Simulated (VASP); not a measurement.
# Mg (P6_3/mmc) in VASP: a series of runs

The runs below take Mg through elastic constants, with LDA, PBEsol, PBE.

Program: VASP 6.6.1. These are calculated values, not measurements. Logs are shortened: lines on timing, memory, paths and dates and some standing lists are left out, and cuts for length are marked.

### 1 The cell of the first run

The structure is hexagonal, space group P6_3/mmc (No. 194). The conventional cell has a = 3.209 Å, b = 3.209 Å, c = 5.210 Å, α = 90.00°, β = 90.00°, γ = 120.00°. Mg (site symmetry -6m2) has 12 Mg at 3.20 to 3.21 Å within 4.2 Å.

### 2 Elastic constants, LDA

Input file INCAR:

```
SYSTEM = Mg
ALGO     = Normal         ! electronic algorithm
EDIFF    = 1E-8           ! SCF threshold, eV
ENCUT    = 600            ! plane-wave cutoff, eV
IBRION   = 6              ! ionic algorithm
ISIF     = 3              ! what is computed and relaxed
ISMEAR   = -1             ! smearing method
LASPH    = .TRUE.         ! aspherical terms in the spheres
LCHARG   = .TRUE.         ! write CHGCAR
LREAL    = .FALSE.        ! projectors in reciprocal space
LWAVE    = .FALSE.        ! write WAVECAR
NBANDS   = 9              ! bands
NELM     = 60             ! most SCF steps
NFREE    = 2            
NSW      = 1              ! ionic steps
POTIM    = 0.015          ! step
PREC     = Accurate       ! precision mode
SIGMA    = 0.05           ! smearing width, eV
```

Input file KPOINTS:

```
k-points
0
G
  7 7 4
  0 0 0
```

Input file POSCAR:

```
Mg
1.0
    3.2093000000      0.0000000000      0.0000000000
   -1.6046500000      2.7793353284      0.0000000000
    0.0000000000      0.0000000000      5.2103000000
Mg
2
Direct
    0.6666666667      0.3333333333      0.7500000000
    0.3333333333      0.6666666667      0.2500000000
```

Potentials or basis: VASP PAW LDA potentials, release 64 (Mg).

Started as:

```
$ cat potpaw_LDA.64/Mg/POTCAR > POTCAR
$ mpirun -np 1 vasp_std > vasp.out
```

OUTCAR:

```text
SYSTEM = Mg
   EDIFF = 1E-8
   ENCUT = 600
   IBRION = 6
   ISIF = 3
   ISMEAR = -1
   LASPH = .TRUE.
   LREAL = .FALSE.
   NELM = 60
   NFREE = 2
   NSW = 1
   POTIM = 0.015
   PREC = Accurate

 ion  position               nearest neighbor table
   1  0.667  0.333  0.750-   2 3.20   2 3.20   2 3.20   2 3.20   2 3.20   2 3.20
   2  0.333  0.667  0.250-   1 3.20   1 3.20   1 3.20   1 3.20   1 3.20   1 3.20

  LATTYP: Found a hexagonal cell.
 ALAT       =     3.2093000000
 C/A-ratio  =     1.6235004518

  Lattice vectors:

 A1 = (   3.2093000000,   0.0000000000,   0.0000000000)
 A2 = (  -1.6046500000,   2.7793353284,   0.0000000000)
 A3 = (   0.0000000000,   0.0000000000,   5.2103000000)

Analysis of symmetry for initial positions (statically):
=====================================================================
 Subroutine PRICEL returns:
 Original cell was already a primitive cell.

 Routine SETGRP: Setting up the symmetry group for a
 hexagonal supercell.

 Subroutine GETGRP returns: Found 24 space group operations
 (whereof 12 operations were pure point group operations)
 out of a pool of 24 trial point group operations.

The static configuration has the point symmetry D_3d.
 The point group associated with its full space group is D_6h.

Analysis of symmetry for dynamics (positions and initial velocities):
=====================================================================
 Subroutine PRICEL returns:
 Original cell was already a primitive cell.

 Routine SETGRP: Setting up the symmetry group for a
 hexagonal supercell.

 Subroutine GETGRP returns: Found 24 space group operations
 (whereof 12 operations were pure point group operations)
 out of a pool of 24 trial point group operations.

The dynamic configuration has the point symmetry D_3d.
 The point group associated with its full space group is D_6h.

 Subroutine INISYM returns: Found 24 space group operations
 (whereof 12 operations are pure point group operations),
 and found     1 'primitive' translations

----------------------------------------------------------------------------------------

                                     Primitive cell

  volume of cell :      46.4744

  direct lattice vectors                    reciprocal lattice vectors
     3.209300000  0.000000000  0.000000000     0.311594429  0.179899127  0.000000000
    -1.604650000  2.779335328  0.000000000     0.000000000  0.359798255  0.000000000
     0.000000000  0.000000000  5.210300000     0.000000000  0.000000000  0.191927528

  length of vectors
     3.209300000  3.209300000  5.210300000     0.359798255  0.359798255  0.191927528

  position of ions in fractional coordinates (direct lattice)
     0.666666667  0.333333333  0.750000000
     0.333333333  0.666666667  0.250000000

  ion indices of the primitive-cell ions
   primitive index   ion index
                 1           1
                 2           2

----------------------------------------------------------------------------------------

 KPOINTS: k-points

Automatic generation of k-mesh.
 Grid dimensions read from file:
 generate k-points for:    7    7    4

 Generating k-lattice:

[... 113 lines left out ...]
  FORCE on cell =-STRESS in cart. coord.  units (eV):
  Direction    XX          YY          ZZ          XY          YZ          ZX
  --------------------------------------------------------------------------------------
  -------------------------------------------------------------------------------------
  Total       -1.0215677     -1.0215677     -0.2381123      0.0000000     -0.0000000      0.0000000
  in kB      -35.2179216    -35.2179216     -8.2087768      0.0000000     -0.0000000      0.0000000
  external PRESSURE =     -26.2148733 kB  Pullay stress =       0.0000000 kB
[... 89 lines left out ...]
  FREE ENERGIE OF THE ION-ELECTRON SYSTEM (eV)
  ---------------------------------------------------
  free  energy   TOTEN  =        -3.6285094480 eV

  energy  without entropy=       -3.6223145022  energy(sigma->0) =       -3.62541198

[... ionic steps 4 to 14 ...]

--------------------------------------- Ionic step       15  -------------------------------------------

 number of electron       4.0000000 magnetization

------------------------ aborting loop because EDIFF is reached ----------------------------------------
[... 67 lines left out ...]
--------------------------------------- Ionic step       17  -------------------------------------------

 number of electron       4.0000000 magnetization

 Free energy of the ion-electron system (eV)
  ---------------------------------------------------
  ext. energy  EPLUGINS =         0.00000000
  ---------------------------------------------------
  free energy    TOTEN  =        -3.61461828 eV

  energy without entropy =       -3.60719981  energy(sigma->0) =       -3.61090904

 E-fermi :   2.3692     XC(G=0):  -8.6403

 val. band max:        2.3603853716   @ k =   0.4286   0.0000   0.2500
 cond. band min:       2.6062591891   @ k =   0.2857   0.0000   0.0000
 fundamental gap:      0.2458738175
 Fermi energy:         2.3691695048

 k-point     1 :       0.0000    0.0000    0.0000
  band No.  band energies     occupation
      1      -4.4607      2.00000
      2       0.7810      2.00000
      3       1.1255      2.00000
      4      13.2338      0.00000
      5      13.2338      0.00000
      6      13.2460      0.00000
      7      13.2460      0.00000
      8      14.1590      0.00000
      9      15.6641      0.00000
[... 265 lines left out ...]
 k-point    24 :       0.2857    0.2857    0.5000
  band No.  band energies     occupation
      1       1.4576      2.00000
      2       1.5054      2.00000
      3       3.8392      0.00000
      4       3.8524      0.00000
      5       4.6086      0.00000
      6       4.6196      0.00000
      7      11.9415      0.00000
      8      11.9842      0.00000
      9      14.1378      0.00000

 [... further k-points ...]

------------------------ aborting loop because EDIFF is reached ----------------------------------------

  FORCE on cell =-STRESS in cart. coord.  units (eV):
  Direction    XX          YY          ZZ          XY          YZ          ZX
  --------------------------------------------------------------------------------------
  -------------------------------------------------------------------------------------
  Total       -1.0212619     -1.0212619     -0.2362261      0.0000000     -0.0000000      0.0000000
  in kB      -35.2073812    -35.2073812     -8.1437510      0.0000000     -0.0000000      0.0000000
  external PRESSURE =     -26.1861711 kB  Pullay stress =       0.0000000 kB
[... 17 lines left out ...]
  FREE ENERGIE OF THE ION-ELECTRON SYSTEM (eV)
  ---------------------------------------------------
  free  energy   TOTEN  =        -3.6146182761 eV

  energy  without entropy=       -3.6071998069  energy(sigma->0) =       -3.61090904

 INTERNAL STRAIN TENSORS FROM STRAINED CELLS
 ============================================

 INTERNAL STRAIN TENSOR FOR ION    1 for displacements in x,y,z  (eV/Angst):
          X           Y           Z          XY          YZ          ZX
  --------------------------------------------------------------------------------
  x    -0.00000     0.00000     0.00000     0.32578    -0.00000     0.00000
  y     0.32418    -0.33941     0.00000     0.00000     0.00000     0.00001
  z     0.00000     0.00000     0.00000     0.00000    -0.01571     0.00000

 INTERNAL STRAIN TENSORS FROM DISPLACED ATOMS
 ============================================

 INTERNAL STRAIN TENSOR FOR ION    1 for displacements in x,y,z  (eV/Angst):
          X           Y           Z          XY          YZ          ZX
  --------------------------------------------------------------------------------
  x    -0.00000     0.00000     0.00000     0.26531     0.00000     0.00000
  y     0.26531    -0.26531     0.00000    -0.00000     0.00000     0.00000
  z    -0.00000     0.00000     0.00000     0.00000     0.00000     0.00000

 INTERNAL STRAIN TENSOR FOR ION    2 for displacements in x,y,z  (eV/Angst):
          X           Y           Z          XY          YZ          ZX
  --------------------------------------------------------------------------------
  x     0.00000    -0.00000     0.00000    -0.26531     0.00000     0.00000
  y    -0.26531     0.26531    -0.00000     0.00000     0.00000     0.00000
  z     0.00000     0.00000    -0.00000     0.00000    -0.00000     0.00000

 Eigenvectors and eigenvalues of the dynamical matrix
 ----------------------------------------------------

   1 f  =    7.663563 THz    48.151585 2PiTHz  255.628940 cm-1    31.693935 meV
             X         Y         Z           dx          dy          dz
      1.604650  0.926445  3.907725     0.000000    0.000000    0.707107
     -0.000000  1.852890  1.302575    -0.000000   -0.000000   -0.707107
[... 16 lines left out ...]
   5 f  =    0.000000 THz     0.000000 2PiTHz    0.000000 cm-1     0.000000 meV
             X         Y         Z           dx          dy          dz
      1.604650  0.926445  3.907725     0.707107    0.000000   -0.000000
     -0.000000  1.852890  1.302575     0.707107    0.000000    0.000000

   6 f/i=    0.000000 THz     0.000000 2PiTHz    0.000003 cm-1     0.000000 meV
             X         Y         Z           dx          dy          dz
      1.604650  0.926445  3.907725    -0.000000    0.498696    0.501300
     -0.000000  1.852890  1.302575    -0.000000    0.498696    0.501300

--------------------------------------------------------------------------------------------------------

 ELASTIC MODULI CONTR FROM IONIC RELAXATION (kBar)
 Direction    XX          YY          ZZ          XY          YZ          ZX
 --------------------------------------------------------------------------------
 XX          -4.1431      4.1431     -0.0000      0.0000     -0.0000      0.0000
 YY           4.1431     -4.1431      0.0000     -0.0000      0.0000      0.0000
 ZZ          -0.0000      0.0000     -0.0000      0.0000     -0.0000      0.0000
 XY           0.0000     -0.0000      0.0000     -4.1431      0.0000      0.0000
 YZ          -0.0000      0.0000     -0.0000      0.0000     -0.0000      0.0000
 ZX           0.0000      0.0000      0.0000      0.0000      0.0000      0.0000
 --------------------------------------------------------------------------------

 TOTAL ELASTIC MODULI (kBar)
 Direction    XX          YY          ZZ          XY          YZ          ZX
 --------------------------------------------------------------------------------
 XX         566.8985    232.0529    149.1312      0.0000     -0.0000     -0.0000
 YY         232.0529    566.8985    149.1312     -0.0000      0.0000      0.0000
 ZZ         149.1312    149.1312    701.1384      0.0000     -0.0000      0.0000
 XY           0.0000      0.0000      0.0000    167.4228      0.0000      0.0000
 YZ          -0.0000      0.0000     -0.0000      0.0000     -8.9391      0.0000
 ZX          -0.0000     -0.0000      0.0000      0.0000      0.0000     -8.9391
 --------------------------------------------------------------------------------
```

It took 2.9 min on 1 thread of Intel Xeon Platinum 8488C (Sapphire Rapids), shared host; peak memory 0.22 GiB.

Results:

```yaml
Voigt_bulk_modulus: 30 GPa
Highest_phonon_frequency_at_Γ: 256 cm⁻¹
```

Phonon frequencies in cm⁻¹ (negative: imaginary):
| q point | frequencies |
| --- | --- |
| (0.000, 0.000, 0.000) | 0 0 0 114 114 256 |

Elastic tensor in Voigt notation (GPa, in the Cartesian axes of the cell as first typed):
```
53 20 13  0  0  0
20 53 13  0  0  0
13 13 69  0  0  0
 0  0  0 -1  0  0
 0  0  0  0 -1  0
 0  0  0  0  0 17
```

Clamped-ion elastic tensor (GPa):
```
54 19 13  0  0  0
19 54 13  0  0  0
13 13 69  0  0  0
 0  0  0 -1  0  0
 0  0  0  0 -1  0
 0  0  0  0  0 17
```

Note on the elastic constants: the pressures along x, y and z are −3.5, −3.5 and −0.82 GPa, from OUTCAR's first "in kB" line. VASP's IBRION = 6 tables leave the pressure out of the nine constants of the upper-left block (C11, C12, …, C33). This is a convention, and it matters only for a stressed cell: the moduli and the test of stability need the slopes of stress against strain, which include it. So each of those nine had the mean of the pressures along its two axes added, and the others, such as C44, are unchanged. For a stress that isn't hydrostatic this is approximate, and the constants may still be off by about 2.7 GPa. That makes C11 53 GPa in place of 57, and the Voigt bulk modulus 30 GPa in place of 32. The table in the OUTCAR excerpt is as VASP printed it.

Caveat: the cell is under stress, which shifts elastic constants; the elastic tensor has a negative eigenvalue, so either the cell is unstable as it stands or the mesh is too thin.

### 3 Elastic constants, PBEsol

Input file INCAR:

```
SYSTEM = Mg
PREC     = Accurate       ! precision mode
ENCUT    = 600            ! plane-wave cutoff, eV
EDIFF    = 1E-8           ! SCF threshold, eV
ISMEAR   = -1             ! smearing method
SIGMA    = 0.05           ! smearing width, eV
LREAL    = .False.        ! projectors in reciprocal space
LASPH    = .True.         ! aspherical terms in the spheres
NELM     = 100            ! most SCF steps
ALGO     = Normal         ! electronic algorithm
ISIF     = 3              ! what is computed and relaxed
LWAVE    = .False.        ! write WAVECAR
LCHARG   = .True.         ! write CHGCAR
GGA      = PS             ! functional
IBRION   = 6              ! ionic algorithm
NFREE    = 2            
POTIM    = 0.015          ! step
NSW      = 1              ! ionic steps
```

Input file KPOINTS:

```
Automatic mesh
0
Gamma
  8 8 6
  0 0 0
```

POSCAR is that of step 2.

Potentials or basis: VASP PAW PBE potentials, release 64 (Mg).

Started as:

```
$ cat potpaw_PBE.64/Mg/POTCAR > POTCAR
$ mpirun -np 1 vasp_std > vasp.out
```

Wall time 3.2 min (1 thread of Intel Xeon Platinum 8375C at 2.90GHz (Ice Lake), shared host); peak memory 0.27 GiB.

It converged, with:

* Voigt bulk modulus: 34 GPa
* Highest phonon frequency at Γ: 227 cm⁻¹

Phonon frequencies in cm⁻¹ (negative: imaginary):
| q point | frequencies |
| --- | --- |
| (0.000, 0.000, 0.000) | 0 0 0 123 123 227 |

Elastic tensor in Voigt notation (GPa, in the Cartesian axes of the cell as first typed):
```
61 34  6  0  0  0
34 61  6  0  0  0
 6  6 87  0  0  0
 0  0  0 22  0  0
 0  0  0  0 22  0
 0  0  0  0  0 13
```

Clamped-ion elastic tensor (GPa):
```
62 33  6  0  0  0
33 62  6  0  0  0
 6  6 87  0  0  0
 0  0  0 22  0  0
 0  0  0  0 22  0
 0  0  0  0  0 14
```

Note on the elastic constants: here the cell is under a tension of 1.1 GPa (a pressure of −1.1 GPa), so 1.1 GPa was taken from the nine constants of the upper-left block (C11, C12, …, C33). That makes C11 61 GPa in place of 62, and the Voigt bulk modulus 34 GPa in place of 35.

Caveat: the cell is under stress, which shifts elastic constants; the PAW data sets were made with another functional, which shifts forces and pressure a little.

### 4 Elastic constants, PBE

Input file INCAR:

```
ALGO = Normal
EDIFF = 1E-8
ENCUT = 600
GGA = PE
IBRION = 6
ISIF = 3
ISMEAR = -1
LASPH = T
LCHARG = F
LREAL = F
LWAVE = F
NELM = 80
NFREE = 2
NSW = 1
POTIM = 0.015
PREC = Accurate
SIGMA = 0.05
```

Input file KPOINTS:

```
k-points
0
Gamma
  7 7 4
```

POSCAR is that of step 3.

Started as:

```
$ cat potpaw_PBE.64/Mg/POTCAR > POTCAR
$ mpirun -np 1 vasp_std > vasp.out
```

It took 2.5 min on 1 thread of Intel Xeon Platinum 8259CL at 2.50GHz (Skylake/Cascade Lake), shared host; peak memory 0.22 GiB.

The run converged. Its results:

* Voigt bulk modulus: 35 GPa
* Highest phonon frequency at Γ: 270 cm⁻¹

Phonon frequencies in cm⁻¹ (negative: imaginary):
```csv
q point,frequencies
"(0.000, 0.000, 0.000)",0 0 0 119 119 270
```

Elastic tensor in Voigt notation (GPa, in the Cartesian axes of the cell as first typed):
```
61 25 16  0  0  0
25 61 16  0  0  0
16 16 77  0  0  0
 0  0  0  2  0  0
 0  0  0  0  2  0
 0  0  0  0  0 18
```

Clamped-ion elastic tensor (GPa):
```
62 24 16  0  0  0
24 62 16  0  0  0
16 16 77  0  0  0
 0  0  0  2  0  0
 0  0  0  0  2  0
 0  0  0  0  0 19
```

Note on the elastic constants: here the pressures along x, y and z are −1.3, −1.3 and 1.5 GPa, so each of the nine constants of the upper-left block (C11, C12, …, C33) had the mean of the pressures along its two axes added. For a stress that isn't hydrostatic this is approximate, and the constants may still be off by about 2.8 GPa. That makes C11 61 GPa in place of 63.
